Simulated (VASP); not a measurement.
A run of VASP 6.6.1 is set up as follows.

INCAR

```
SYSTEM = Ga16N16F
ALGO = Normal
EDIFF = 1E-6
ENCUT = 520
GGA = PE
GGA_COMPAT = .FALSE.
ISIF = 2
ISMEAR = -1
LASPH = .TRUE.
LCHARG = .TRUE.
LELF = .TRUE.
LREAL = Auto
LVHAR = .TRUE.
LWAVE = .FALSE.
NBANDS = 170
NELECT = 296.0
NELM = 120
PREC = Accurate
SIGMA = 0.01
```

Contents of KPOINTS:

```
Automatic mesh
0
Gamma
  1 1 1
  0.25 0.25 0.25
```

The input POSCAR:

```
Ga16N16F
1.0
    6.4372426900      0.0000000000      0.0000000000
   -3.2186213500      5.5748157000      0.0000000000
    0.0000000000      0.0000000000     10.4870679900
Ga N F
16 16 1
Direct
    0.3298968493      0.1640534951      0.2498125313
    0.1646295635      0.3342044115      0.5019902612
    0.3386087936      0.1684687083      0.7555602774
    0.1633729106      0.3305406132      0.9944968422
    0.3338309493      0.6656501667      0.2482813120
    0.1648392602      0.8348308268      0.5017901100
    0.3339488499      0.6659863213      0.7481878641
    0.1647940012      0.8349935227      0.9950253979
    0.8348911205      0.1643553885      0.2496462312
    0.6648817836      0.3348605766      0.4972499468
    0.8320365926      0.1678518269      0.7556001360
    0.6656173366      0.3339281691      1.0151436999
    0.8354558841      0.6694544180      0.2497569390
    0.6655387817      0.8351006115      0.5019454441
    0.8314935459      0.6613980082      0.7555003942
    0.6690020823      0.8359044049      0.9944441106
    0.3294880285      0.1665947450      0.4384259742
    0.1663181723      0.3327283088      0.1872389882
    0.3646905651      0.1841504823      0.9448976596
    0.1669075350      0.3328196123      0.6889834229
    0.3321920290      0.6676152541      0.4381961674
    0.1671326639      0.8326038473      0.1880426447
    0.3325638401      0.6671049233      0.9364343789
    0.1667745229      0.8331617133      0.6889862836
    0.8330365739      0.1667563647      0.4383027748
    0.6663749236      0.3330730736      0.1999741970
    0.8160118850      0.1834973666      0.9448707694
    0.6672456303      0.3328422140      0.6836217718
    0.8332729905      0.6702908582      0.4383268998
    0.6667448835      0.8328754258      0.1872021810
    0.8157829125      0.6349095989      0.9447599662
    0.6672638886      0.8333762496      0.6889368894
   -0.0022389279      0.0017670539     -0.1157759253
```

Potentials or basis: VASP PAW PBE potentials, release 64 (Ga_d, N, F).

Run with:

```sh
$ cat potpaw_PBE.64/Ga_d/POTCAR potpaw_PBE.64/N/POTCAR potpaw_PBE.64/F/POTCAR > POTCAR
$ mpirun -np 1 vasp_std > vasp.out
```

(1) What does it give for the largest force?

## Answers

(1) 3.622 eV/Å.

Caveat: the k points lie up to 0.56 Å⁻¹ apart; the cell carries a net charge on a neutralising background, which shifts energy and pressure.

Cost: the PBE single point behind this (33 atoms in its input) took 21 min on one MPI rank of AMD EPYC 7R13 (Zen 3). The host was shared with other jobs.
